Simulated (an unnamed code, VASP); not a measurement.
## SiO2: VASP beside the unnamed code

The input INCAR:

```
  PREC = Accurate
  ENCUT = 520
  EDIFF = 1E-6
  ISMEAR = 0
  SIGMA = 0.02
  LREAL = F
  LASPH = T
  NELM = 80
  ALGO = Normal
  ISIF = 2
  LWAVE = F
  LCHARG = F
  GGA = CA
  NBANDS = 44
```

File KPOINTS:

```
regular mesh
0
Gamma
  6 6 6
```

Contents of POSCAR:

```
SiO2
1.0
   -4.5444362835      4.5444362835      2.6595094650
    4.5444362835     -4.5444362835      2.6595094650
    4.3461376008      4.3461376008     -2.6595094650
Si O
4 8
Direct
    0.1772359037      0.1772359037      0.3544718075
    0.8212642412      0.1787357588      0.0000000000
    0.1787357588      0.8212642412      0.0000000000
    0.8227640963      0.8227640963      0.6455281925
    0.5000000000      0.5000000000      0.5000000000
    0.0000000000      0.5000000000      0.0000000000
    0.5000000000      0.0000000000      0.0000000000
    0.0000000000      0.0000000000      0.5000000000
    0.0007590171      0.2099090195      0.2106680366
    0.7900909805     -0.0007590171      0.7893319634
    0.2099090195      0.0007590171      0.2106680366
   -0.0007590171      0.7900909805      0.7893319634
```

Input for the unnamed code:

```yaml
crystal:
  lattice:
    - [-4.5444362835, 4.5444362835, 2.659509465]
    - [4.5444362835, -4.5444362835, 2.659509465]
    - [4.3461376008, 4.3461376008, -2.659509465]
  atoms:
    - { symbol: Si, position: [0.1772359037, 0.1772359037, 0.3544718075] }
    - { symbol: Si, position: [0.8212642412, 0.1787357588, 0.0] }
    - { symbol: Si, position: [0.1787357588, 0.8212642412, 0.0] }
    - { symbol: Si, position: [0.8227640963, 0.8227640963, 0.6455281925] }
    - { symbol: O, position: [0.5, 0.5, 0.5] }
    - { symbol: O, position: [0.0, 0.5, 0.0] }
    - { symbol: O, position: [0.5, 0.0, 0.0] }
    - { symbol: O, position: [0.0, 0.0, 0.5] }
    - { symbol: O, position: [0.0007590171, 0.2099090195, 0.2106680366] }
    - { symbol: O, position: [0.7900909805, -0.0007590171, 0.7893319634] }
    - { symbol: O, position: [0.2099090195, 0.0007590171, 0.2106680366] }
    - { symbol: O, position: [-0.0007590171, 0.7900909805, 0.7893319634] }
basis:
  ecutwfc: 420
kpoints:
  mp_grid: { grid: [6, 6, 6] }
  band_path: { path: [VBM, CBM], npoints: 2 }
hamiltonian:
  xc: lda
scf:
  occupations: { method: gaussian, width: 0.02 }
output:
  forces: true
  stress: true
  eigenvalues: true
checkpoint:
  read: start.run
  write: ck
  compress: false
  write_wavefunctions: false
  write_every: 100000
```

Alike in both runs: task single point; functional LDA; k mesh 6 × 6 × 6; occupations gaussian, width 0.02 eV; no spin polarisation.

|  | VASP | unnamed code |
| --- | --- | --- |
| version | VASP 6.6.1 | unnamed code |
| potentials or method | VASP PAW LDA potentials, release 64 (Si, O) | scalar-relativistic, plane waves, PAW |
| plane-wave cutoff (eV) | 520 | 420 |
| valence electrons in the cell | 64 | 64 |

The unnamed code gave:

| Quantity | Value |
| --- | --- |
| gap on the k mesh at the Fermi level (eV) | 5.26 |
| least direct gap on the mesh (eV) | 5.26 |
| pressure (GPa) | -2.5 |
| traceless stress, the component that is largest in VASP (GPa) | -1.72 |
| rms of the force components (eV/Å) | 0.000 |

Task: Which values does VASP return?

Result: gap on the k mesh at the Fermi level (eV): 5.25; least direct gap on the mesh (eV): 5.25; pressure (GPa): -2.1; traceless stress, the component that is largest in VASP (GPa): -1.74; rms of the force components (eV/Å): 0.011.

LDA's correlation is that of Perdew and Zunger in VASP and of Perdew and Wang (1992) in the unnamed code. Atom by atom the forces differ by 0.011 eV/Å (rms over components).

Run times:

|  | VASP | unnamed code |
| --- | --- | --- |
| wall time | not given | 32 s |
| run on | 1 core | 2 threads |
| processor | virtual AMD Turin | Arm Neoverse V1 |
| launch command | `mpirun -np 1 vasp_std > vasp.out` | `dft run input.yaml --threads 2 --pin off --max-ram 5120MiB --backend cpu --events-out ev --progress --plain --runs-dir out` |

Each run was timed once on a host shared with other jobs, which can slow it. A run may also have computed things that aren't shown. The unnamed code was a development build.
